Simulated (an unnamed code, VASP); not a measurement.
One calculation of CsCl, two programs

```
CELL_PARAMETERS angstrom
0.00000 3.44840 3.44840
3.44840 0.00000 3.44840
3.44840 3.44840 0.00000
ATOMIC_POSITIONS crystal
Cs 0.00000 0.00000 0.00000
Cl 0.50000 0.50000 0.50000
```

Alike in both runs: functional PBEsol; k mesh 6 × 6 × 6; occupations gaussian, width 0.02 eV; no spin polarisation.

The unnamed code relaxed the structure, and its values are those at the end. VASP's run is a single point on that final structure, the one shown.

|  | VASP | unnamed code |
| --- | --- | --- |
| version | VASP 6.6.1 | unnamed code |
| potentials or method | VASP PAW PBE potentials, release 64 (Cs_sv, Cl), cutoff 500 eV | scalar-relativistic, plane waves, PAW |
| valence electrons in the cell | 16 | 16 |

|  | VASP | unnamed code | unnamed code less VASP |
| --- | --- | --- | --- |
| gap on the k mesh at the Fermi level (eV) | 4.88 | 4.89 | +0.007 |
| least direct gap on the mesh (eV) | 4.93 | 4.95 | +0.015 |
| pressure (GPa) | 0.0 | 0.0 | -0.02 |

VASP's potentials were made for PBE, not for PBEsol. With one functional, cell and mesh, what is left measures potentials, basis and numerics.

Spin-orbit coupling is off throughout.
